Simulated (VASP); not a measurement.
Set up this calculation in VASP 6.6.1, as the native input.

```
Task                   : relaxation of cell and atoms
Functional             : PBEsol
Potentials or basis    : VASP PAW PBE potentials, release 64 (Bi_d)
Cutoff                 : 500 eV
k mesh                 : 10 × 10 × 10
Occupations            : fermi-dirac, width 0.05 eV
Spin                   : no spin polarisation
Dipole correction      : no
Further INCAR settings : ALGO = Normal; EDIFF = 1e-07; IBRION = 2; EDIFFG = -0.01; NSW = 80; ISIF = 3
```

The structure of Bi lies in POSCAR:

```
Bi
1.0
    2.2731689774      1.3124147210      3.9539647457
   -2.2731689774      1.3124147210      3.9539647457
    0.0000000000     -2.6248294421      3.9539647457
Bi
2
Direct
    0.7630000000      0.7630000000      0.7630000000
    0.2370000000      0.2370000000      0.2370000000
```

One way to write it, as run:

INCAR

```
PREC = Accurate
ENCUT = 500
EDIFF = 1E-7
ISMEAR = -1
SIGMA = 0.05
LREAL = F
LASPH = T
NELM = 120
ALGO = Normal
ISIF = 3
LWAVE = F
LCHARG = F
GGA = PS
IBRION = 2
NSW = 80
EDIFFG = -0.01
GGA_COMPAT = F
NELMIN = 4
```

KPOINTS

```
Automatic mesh
0
Gamma
  10 10 10
```

Potentials or basis: VASP PAW PBE potentials, release 64 (Bi_d).

Run with:

```console
$ cat potpaw_PBE.64/Bi_d/POTCAR > POTCAR
$ mpirun -np 1 vasp_std > vasp.out
```

Results of the run:

```yaml
Relaxed_volume: 34.35 Å³/atom
Relaxed_cell: a = 4.671 Å, b = 4.671 Å, c = 4.671 Å, α = 57.96°, β = 57.96°, γ = 57.96°
Space_group_after_relaxing_to_0.1_Å: R-3m (No. 166)
Energy_gained_by_relaxing: 5.3 meV/atom
Ionic_steps: 9
Pressure_after_relaxing: 0.0 GPa
Largest_force_after_relaxing: 0.005 eV/Å
Band_gap_on_the_k_mesh: zero (bands 15 and 16 overlap by 0.18 eV)
```

Caveat: the PAW data sets were made with another functional, which shifts forces and pressure a little; spin-orbit coupling is left out, which moves the levels of the heavy elements.

Run time: 13 min on 1 thread of Oxide Virtual Turin-like Processor (shared host), peak memory 0.26 GiB.
